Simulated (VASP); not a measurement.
# CdSe (Fm-3m) in VASP: further runs, part 2 of 3

VASP 6.6.1. The steps go on from the part before.

## Step 4: Single point, r2SCAN (volume scaled by 0.960)

Input file POSCAR:

```
CdSe
1.0
    0.0000000000      2.8042721404      2.8042721404
    2.8042721404      0.0000000000      2.8042721404
    2.8042721404      2.8042721404      0.0000000000
Cd Se
1 1
Direct
    0.0000000000      0.0000000000      0.0000000000
    0.5000000000      0.5000000000      0.5000000000
```

Input file INCAR.step1:

```
ALGO     = Normal         # electronic algorithm
EDIFF    = 1E-4           # SCF threshold, eV
ENCUT    = 520            # plane-wave cutoff, eV
GGA      = PE             # functional
ISMEAR   = 0              # smearing method
LASPH    = T              # aspherical terms in the spheres
LCHARG   = F              # write CHGCAR
LREAL    = F              # projectors in reciprocal space
LWAVE    = T              # write WAVECAR
NBANDS   = 16             # bands
NELM     = 60             # most SCF steps
PREC     = Accurate       # precision mode
SIGMA    = 0.05           # smearing width, eV
```

Input file INCAR.step2:

```
ALGO     = Normal         # electronic algorithm
EDIFF    = 1E-6           # SCF threshold, eV
ENCUT    = 520            # plane-wave cutoff, eV
ISIF     = 2              # what is computed and relaxed
ISMEAR   = 0              # smearing method
ISTART   = 1            
LASPH    = T              # aspherical terms in the spheres
LCHARG   = F              # write CHGCAR
LMIXTAU  = T            
LREAL    = F              # projectors in reciprocal space
LWAVE    = F              # write WAVECAR
METAGGA  = R2SCAN         # meta-GGA
NBANDS   = 16             # bands
NELM     = 60             # most SCF steps
PREC     = Accurate       # precision mode
SIGMA    = 0.05           # smearing width, eV
```

Input file KPOINTS:

```
k-points
0
Gamma
  10 10 10
```

Potentials or basis: VASP PAW PBE potentials, release 64 (Cd, Se).

Launch:

```console
> cat potpaw_PBE.64/Cd/POTCAR potpaw_PBE.64/Se/POTCAR > POTCAR
> cp INCAR.step1 INCAR
> mpirun -np 1 vasp_std > vasp.out
> cp INCAR.step2 INCAR
> mpirun -np 1 vasp_std > vasp.out
```

OUTCAR:

```text
EDIFF = 1E-6
   ENCUT = 520
   ISIF = 2
   ISMEAR = 0
   ISTART = 1
   LASPH = T
   LREAL = F
   METAGGA = R2SCAN
   NELM = 60
   PREC = Accurate

 ion  position               nearest neighbor table
   1  0.000  0.000  0.000-   2 2.80   2 2.80   2 2.80   2 2.80   2 2.80   2 2.80
   2  0.500  0.500  0.500-   1 2.80   1 2.80   1 2.80   1 2.80   1 2.80   1 2.80

  LATTYP: Found a face centered cubic cell.
 ALAT       =     5.6085442808

  Lattice vectors:

 A1 = (   0.0000000000,   2.8042721404,   2.8042721404)
 A2 = (   2.8042721404,   0.0000000000,   2.8042721404)
 A3 = (   2.8042721404,   2.8042721404,   0.0000000000)

Analysis of symmetry for initial positions (statically):
=====================================================================
 Subroutine PRICEL returns:
 Original cell was already a primitive cell.

 Routine SETGRP: Setting up the symmetry group for a
 face centered cubic supercell.

 Subroutine GETGRP returns: Found 48 space group operations
 (whereof 48 operations were pure point group operations)
 out of a pool of 48 trial point group operations.

The static configuration has the point symmetry O_h .

Analysis of symmetry for dynamics (positions and initial velocities):
=====================================================================
 Subroutine PRICEL returns:
 Original cell was already a primitive cell.

 Routine SETGRP: Setting up the symmetry group for a
 face centered cubic supercell.

 Subroutine GETGRP returns: Found 48 space group operations
 (whereof 48 operations were pure point group operations)
 out of a pool of 48 trial point group operations.

The dynamic configuration has the point symmetry O_h .

 Subroutine INISYM returns: Found 48 space group operations
 (whereof 48 operations are pure point group operations),
 and found     1 'primitive' translations

----------------------------------------------------------------------------------------

                                     Primitive cell

  volume of cell :      44.1053

  direct lattice vectors                    reciprocal lattice vectors
     0.000000000  2.804272140  2.804272140    -0.178299386  0.178299386  0.178299386
     2.804272140  0.000000000  2.804272140     0.178299386 -0.178299386  0.178299386
     2.804272140  2.804272140  0.000000000     0.178299386  0.178299386 -0.178299386

  length of vectors
     3.965839694  3.965839694  3.965839694     0.308823595  0.308823595  0.308823595

  position of ions in fractional coordinates (direct lattice)
     0.000000000  0.000000000  0.000000000
     0.500000000  0.500000000  0.500000000

  ion indices of the primitive-cell ions
   primitive index   ion index
                 1           1
                 2           2

----------------------------------------------------------------------------------------

 KPOINTS: k-points

Automatic generation of k-mesh.
 Grid dimensions read from file:
 generate k-points for:   10   10   10

 Generating k-lattice:

  Cartesian coordinates                     Fractional coordinates (reciprocal lattice)
    -0.017829939  0.017829939  0.017829939     0.100000000  0.000000000  0.000000000
     0.017829939 -0.017829939  0.017829939     0.000000000  0.100000000  0.000000000
     0.017829939  0.017829939 -0.017829939     0.000000000  0.000000000  0.100000000

  Length of vectors
     0.030882360  0.030882360  0.030882360

  Shift w.r.t. Gamma in fractional coordinates (k-lattice)
     0.000000000  0.000000000  0.000000000

 Subroutine IBZKPT returns following result:
 ===========================================

 Found     47 irreducible k-points:

 Following reciprocal coordinates:
            Coordinates               Weight
  0.000000  0.000000  0.000000      1.000000
  0.100000  0.000000  0.000000      8.000000
  0.200000  0.000000  0.000000      8.000000
  0.300000  0.000000  0.000000      8.000000
  0.400000  0.000000  0.000000      8.000000
  0.500000  0.000000  0.000000      4.000000
[... 16 lines left out ...]
  0.300000  0.300000  0.000000      6.000000
  0.400000  0.300000  0.000000     24.000000
 [... further k-points ...]
   k-points           NKPTS =     47   k-points in BZ     NKDIM =     47   number of bands    NBANDS=     16
   number of dos      NEDOS =    301   number of ions     NIONS =      2
   total plane-waves  NPLWV =  27000
   dimension x,y,z NGX =    30 NGY =   30 NGZ =   30
   dimension x,y,z NGXF=    60 NGYF=   60 NGZF=   60
   ions per type =               1   1
   NGX,Y,Z   is equivalent  to a cutoff of  12.58, 12.58, 12.58 a.u.
   NGXF,Y,Z  is equivalent  to a cutoff of  25.15, 25.15, 25.15 a.u.
 SYSTEM =  unknown system
   PREC   = accura    normal or accurate (medium, high low for compatibility)
   ISTART =      1    job   : 0-new  1-cont  2-samecut
   ICHARG =      0    charge: 1-file 2-atom 10-const
   ISPIN  =      1    spin polarized calculation?
   LNONCOLLINEAR =      F non collinear calculations
   LSORBIT =      F    spin-orbit coupling
   LASPH  =      T    aspherical Exc in radial PAW
   ENCUT  =  520.0 eV  38.22 Ry    6.18 a.u.   7.37  7.37  7.37*2*pi/ulx,y,z
   NELM   =     60;   NELMIN=  2; NELMDL=  0     # of ELM steps
   EDIFF  = 0.1E-05   stopping-criterion for ELM
   LREAL  =      F    real-space projection
   EDIFFG = 0.1E-04   stopping-criterion for IOM
   NSW    =      0    number of steps for IOM
   IBRION =     -1    ionic relax: 0-MD 1-quasi-New 2-CG
   NFREE  =      0    steps in history (QN), initial steepest desc. (CG)
   ISIF   =      2    stress and relaxation
   ISYM   =      2    0-nonsym 1-usesym 2-fastsym
   POTIM  = 0.5000    time-step for ionic-motion
   TEBEG  =    0.0;   TEEND  =   0.0 temperature during run
   PSTRESS=    0.0 pullay stress
   NELECT =      18.0000    total number of electrons
   NUPDOWN=      -1.0000    fix difference up-down
   EMIN   =  10.00;   EMAX   =-10.00  energy-range for DOS
   EFERMI =   0.00;   METHOD = LEGACY
   ISMEAR =     0;   SIGMA  =   0.05  broadening in eV -4-tet -1-fermi 0-gaus
   EFERMI_NEDOS =   21; number of points for ismear=-14 and -15
   IALGO  =     38    algorithm
   IMIX   =      4    mixing-type and parameters
     AMIX     =   0.40;   BMIX     =  1.00
     AMIX_MAG =   1.60;   BMIX_MAG =  1.00
  volume/ion in A,a.u.               =      22.05       148.82
  Fermi-wavevector in a.u.,A,eV,Ry     =   1.214327  2.294745 20.063003  1.474589
  Thomas-Fermi vector in A             =   2.349750
   LORBIT       =      0    0 simple, 1 ext, 2 COOP (PROOUT), +10 PAW based schemes
   METAGGA = R2SCAN    functional components
   LHFCALC =     F    Hartree Fock is set to
   AEXX    =    0.0000 exact exchange contribution
   IVDW    =     0    specifies the selected vdW correction
   LEPSILON=     F    determine dielectric tensor
   LRPA    =     F    only Hartree local field effects (RPA)
 non-spin polarized calculation
 Gauss-broadening in eV      SIGMA  =   0.05
  energy-cutoff  :      520.00
  volume of cell :       44.11
 maximum number of plane-waves:      1243
 NGX is ok and might be reduce to    30
   NGX = 15   NGY = 15   NGZ = 15

 number of electron      17.9999993 magnetization

 Free energy of the ion-electron system (eV)
  ---------------------------------------------------
  ext. energy  EPLUGINS =         0.00000000
  ---------------------------------------------------
  free energy    TOTEN  =       -35.68137274 eV

  energy without entropy =      -35.68097729  energy(sigma->0) =      -35.68117502

 E-fermi :   2.7072     XC(G=0): -10.8846

 val. band max:        2.6654991145   @ k =  -0.2000   0.2000   0.0000
 cond. band min:       3.1847707102   @ k =   0.4000   0.4000   0.0000
 fundamental gap:      0.5192715957
 Fermi energy:         2.7071780517

 k-point     1 :       0.0000    0.0000    0.0000
  band No.  band energies     occupation
      1     -11.1072      2.00000
      2      -5.6538      2.00000
      3      -5.6538      2.00000
      4      -5.6342      2.00000
      5      -5.6342      2.00000
      6      -5.6342      2.00000
[... 8 lines left out ...]
     15      13.6600      0.00000
     16      13.6600      0.00000
[... 419 lines left out ...]
 k-point    24 :       0.4000    0.3000    0.0000
  band No.  band energies     occupation
      1     -10.2738      2.00000
      2      -5.7281      2.00000
      3      -5.6247      2.00000
      4      -5.5384      2.00000
      5      -5.4597      2.00000
      6      -5.4115      2.00000
[... 8 lines left out ...]
     15      17.2945      0.00000
     16      18.3511      0.00000

 [... further k-points ...]

------------------------ aborting loop because EDIFF is reached ----------------------------------------

  FORCE on cell =-STRESS in cart. coord.  units (eV):
  Direction    XX          YY          ZZ          XY          YZ          ZX
  --------------------------------------------------------------------------------------
  -------------------------------------------------------------------------------------
  Total        0.9911388      0.9911388      0.9911388      0.0000000      0.0000000      0.0000000
  in kB       36.0043189     36.0043189     36.0043189      0.0000000      0.0000000      0.0000000
  external PRESSURE =      36.0043189 kB  Pullay stress =       0.0000000 kB

 VOLUME and BASIS-vectors are now :
 -----------------------------------------------------------------------------
  energy-cutoff  :      520.00
  volume of cell :       44.11
      direct lattice vectors                 reciprocal lattice vectors
     0.000000000  2.804272140  2.804272140    -0.178299386  0.178299386  0.178299386
     2.804272140  0.000000000  2.804272140     0.178299386 -0.178299386  0.178299386
     2.804272140  2.804272140  0.000000000     0.178299386  0.178299386 -0.178299386

 POSITION                                       TOTAL-FORCE (eV/Angst)
 -----------------------------------------------------------------------------------
      0.00000      0.00000      0.00000         0.000000     -0.000000     -0.000000
      2.80427      2.80427      2.80427        -0.000000      0.000000      0.000000
 -----------------------------------------------------------------------------------
    total drift:                               -0.000000      0.000000      0.000000

  FREE ENERGIE OF THE ION-ELECTRON SYSTEM (eV)
  ---------------------------------------------------
  free  energy   TOTEN  =       -35.6813727410 eV

  energy  without entropy=      -35.6809772911  energy(sigma->0) =      -35.68117502
```

It took 4 min on 1 thread of Intel Xeon 8259CL, shared host; peak memory 0.19 GiB.

Results:

```yaml
Free_energy: -35.6814 eV
Pressure: 3.6 GPa
Band_gap_on_the_k_mesh: zero (filled and empty bands overlap)
```

Levels at points of the mesh, in eV from the Fermi level:
| k point | band 7 | band 8 | band 9 | band 10 | band 11 | band 12 |
| --- | --- | --- | --- | --- | --- | --- |
| (0.00, 0.00, 0.00) | -0.77 | -0.77 | -0.77 | 0.99 | 9.19 | 9.19 |
| (0.50, 0.00, 0.00) | -5.36 | -0.08 | -0.08 | 3.52 | 5.76 | 5.76 |
| (0.50, 0.50, 0.00) | -4.64 | -2.39 | -2.39 | -0.05 | 5.76 | 11.06 |

Caveat: the cell differs from its parent crystal (volume scaled by 0.960); the PAW data sets were made with another functional, which shifts forces and pressure a little.

## Step 5: Single point, r2SCAN

This run uses another cell than the first one, of 22.97 Å³/atom, 1.136 times its volume.

Input file POSCAR:

```
CdSe
1.0
    0.0000000000      2.8426916014      2.8426916014
    2.8426916014      0.0000000000      2.8426916014
    2.8426916014      2.8426916014      0.0000000000
Cd Se
1 1
Direct
    0.0000000000      0.0000000000      0.0000000000
    0.5000000000      0.5000000000      0.5000000000
```

Input file INCAR.step1:

```
SYSTEM = CdSe
PREC = Accurate
ENCUT = 520
ISMEAR = 0
SIGMA = 0.05
LREAL = .False.
LASPH = .True.
NELM = 60
NBANDS = 16
GGA = PE
ALGO = Normal
EDIFF = 1E-4
LWAVE = .True.
LCHARG = .False.
```

Input file INCAR.step2:

```
SYSTEM = CdSe
PREC = Accurate
ENCUT = 520
EDIFF = 1E-7
ISMEAR = 0
SIGMA = 0.05
LREAL = .False.
LASPH = .True.
NELM = 60
ALGO = Normal
ISIF = 2
LWAVE = .False.
LCHARG = .False.
METAGGA = R2SCAN
LMIXTAU = .True.
NBANDS = 16
ISTART = 1
```

Input file KPOINTS:

```
Automatic mesh
0
Gamma
  10 10 10
  0 0 0
```

Launch:

```console
> cat potpaw_PBE.64/Cd/POTCAR potpaw_PBE.64/Se/POTCAR > POTCAR
> cp INCAR.step1 INCAR
> mpirun -np 1 vasp_std > vasp.out
> cp INCAR.step2 INCAR
> mpirun -np 1 vasp_std > vasp.out
```

Run time: 4.2 min. Hardware: 1 thread of Intel Xeon 8259CL, shared host; peak memory 0.19 GiB.

Results (log left out):

```
Free energy : -35.7037 eV
Pressure    : 0.4 GPa
```

Levels at points of the mesh, in eV from the Fermi level:
```
           k point  band 5  band 6  band 7  band 8  band 9  band 10  band 11  band 12  band 13  band 14
(0.00, 0.00, 0.00)   -8.26   -8.26   -0.70   -0.70   -0.70     0.80     9.15     9.15     9.15    10.72
(0.50, 0.00, 0.00)   -8.11   -8.11   -5.14   -0.09   -0.09     3.54     5.77     5.77     6.75    12.08
(0.50, 0.50, 0.00)   -8.06   -7.48   -4.36   -2.22   -2.22    -0.04     5.81    10.74    11.38    11.38
```

Caveat: the PAW data sets were made with another functional, which shifts forces and pressure a little.

(Continued in part 3 of 3.)
